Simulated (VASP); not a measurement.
Wanted: the native input for a VASP 6.6.1 run.

| Quantity | Value |
| --- | --- |
| Task | relaxation of cell and atoms |
| Functional | PBE |
| Potentials or basis | VASP PAW PBE potentials, release 64 (Si, C) |
| Cutoff | 600 eV |
| k mesh | 6 × 6 × 4 |
| Occupations | gaussian, width 0.1 eV |
| Spin | no spin polarisation |
| Dipole correction | no |
| Further INCAR settings | ALGO = Normal; EDIFF = 1e-07; IBRION = 2; EDIFFG = -0.04; NSW = 90; ISIF = 3 |

The structure of Si3C lies in POSCAR:

```
Si3C
1.0
    2.6517100680      0.0000000000      0.0000000000
    0.0000000000      2.6517100680      0.0000000000
    0.0000000000      0.0000000000      7.0824827414
Si C
3 1
Direct
    0.0000000000      0.0000000000      0.0000000000
    0.5000000000      0.5000000000      0.3312955639
    0.5000000000      0.5000000000      0.6687044361
    0.0000000000      0.0000000000      0.5000000000
```

One way to write it, as run:

INCAR

```
  PREC = Accurate
  ENCUT = 600
  EDIFF = 1E-7
  ISMEAR = 0
  SIGMA = 0.1
  LREAL = False
  LASPH = True
  NELM = 100
  ALGO = Normal
  ISIF = 3
  LWAVE = False
  LCHARG = False
  GGA = PE
  IBRION = 2
  NSW = 90
  EDIFFG = -0.04
```

KPOINTS

```
regular mesh
0
Gamma
  6 6 4
```

Potentials or basis: VASP PAW PBE potentials, release 64 (Si, C).

Command:

```sh
$ cat potpaw_PBE.64/Si/POTCAR potpaw_PBE.64/C/POTCAR > POTCAR
$ mpirun -np 1 vasp_std > vasp.out
```

Results of the run:

| Property | Result |
| --- | --- |
| Relaxed volume | 12.48 Å³/atom |
| Relaxed cell | a = 2.651 Å, b = 2.651 Å, c = 7.103 Å, α = 90.00°, β = 90.00°, γ = 90.00° |
| Space group after relaxing (to 0.1 Å) | P4/mmm (No. 123) |
| Energy gained by relaxing | 0.1 meV/atom |
| Ionic steps | 4 |
| Pressure after relaxing | 0.1 GPa |
| Largest force after relaxing | 0.018 eV/Å |

Caveat: the k points lie up to 0.40 Å⁻¹ apart in the final cell; the highest band is partly filled, so the run has too few bands.

Wall time 23 s on 1 thread of Intel(R) Xeon(R) 6975P-C (Granite Rapids) (shared host), peak memory 0.18 GiB.
